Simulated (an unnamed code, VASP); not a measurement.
One calculation of CuI, two programs

Contents of INCAR:

```
PREC = Accurate
ENCUT = 520
EDIFF = 1E-6
ISMEAR = 0
SIGMA = 0.01
LREAL = False
LASPH = True
NELM = 150
ALGO = Normal
ISIF = 2
LWAVE = False
LCHARG = False
LNONCOLLINEAR = True
MAGMOM = 0 0 0 0 0 0 0 0 0 0 0 0
LORBIT = 11
LSORBIT = True
GGA_COMPAT = False
LORBMOM = True
LMAXMIX = 4
GGA = PS
NBANDS = 50
```

KPOINTS

```
regular mesh
0
Gamma
  6 6 4
```

The input POSCAR:

```
CuI
1.0
    4.0054046211      0.0000000000      0.0000000000
    0.0000000000      4.0054046211      0.0000000000
    0.0000000000      0.0000000000      6.4739748528
Cu I
2 2
Direct
    0.0000000000      0.0000000000      0.0000000000
    0.5000000000      0.5000000000      0.0000000000
    0.0000000000      0.5000000000      0.2614660850
    0.5000000000      0.0000000000      0.7385339150
```

Input for the unnamed code:

```yaml
crystal:
  lattice:
    - [4.00540462112, 0.0, 0.0]
    - [0.0, 4.00540462112, 0.0]
    - [0.0, 0.0, 6.47397485285]
  atoms:
    - { symbol: Cu, position: [0.0, 0.0, 0.0] }
    - { symbol: Cu, position: [0.5, 0.5, 0.0] }
    - { symbol: I, position: [0.0, 0.5, 0.261466085012] }
    - { symbol: I, position: [0.5, 0.0, 0.738533914988] }
kpoints:
  mp_grid: { grid: [6, 6, 4] }
scf:
  occupations: { method: fixed }
hamiltonian:
  xc: pbesol
  pseudopotentials: { kind: all_electron, lapw: { basis_error: 0.001 } }
magnetization:
  noncollinear: true
  spin_orbit: true
output:
  forces: true
  stress: true
  eigenvalues: true
  eigenstates:
    nscf_kmesh: { grid: [10, 10, 6] }
    de_dk: true
    e_range: [-9, 11.52091105423]
checkpoint:
  write: ck
  write_wavefunctions: false
```

Alike in both runs: task single point; functional PBEsol; k mesh 6 × 6 × 4; non-collinear spin, spin-orbit coupling.

```csv
,VASP,unnamed code
version,VASP 6.6.1,unnamed code
potentials or method,"VASP PAW PBE potentials, release 64 (Cu, I), cutoff 520 eV",all-electron LAPW
occupations,"gaussian, width 0.01 eV",fixed
```

```csv
,VASP,unnamed code,unnamed code less VASP
pressure (GPa),0.2,0.1,-0.11
rms of the force components (eV/Å),0.021,0.012,-0.0091
```

VASP's potentials were made for PBE, not for PBEsol. Atom by atom the forces differ by 0.009 eV/Å (rms over components). The unnamed code ran all-electron here, and VASP with PAW potentials.

Cost of the runs:

|  | unnamed code | VASP |
| --- | --- | --- |
| wall time | 11 min | not given |
| run on | 1 thread | 1 core |
| processor | Intel Xeon Platinum 8488C (Sapphire Rapids) | Intel Xeon Platinum 8259CL (Skylake/Cascade Lake) |
| launch command | `dft run input.yaml --threads 1 --pin off --max-ram 3072MiB --backend cpu --events-out ev --progress --plain --runs-dir out` | `mpirun -np 1 vasp_ncl > vasp.out` |

Each time is that of a single run on a shared host, so it is rough. A time includes anything else that the run computed. The unnamed code was a development build. These times show the scale of the cost.
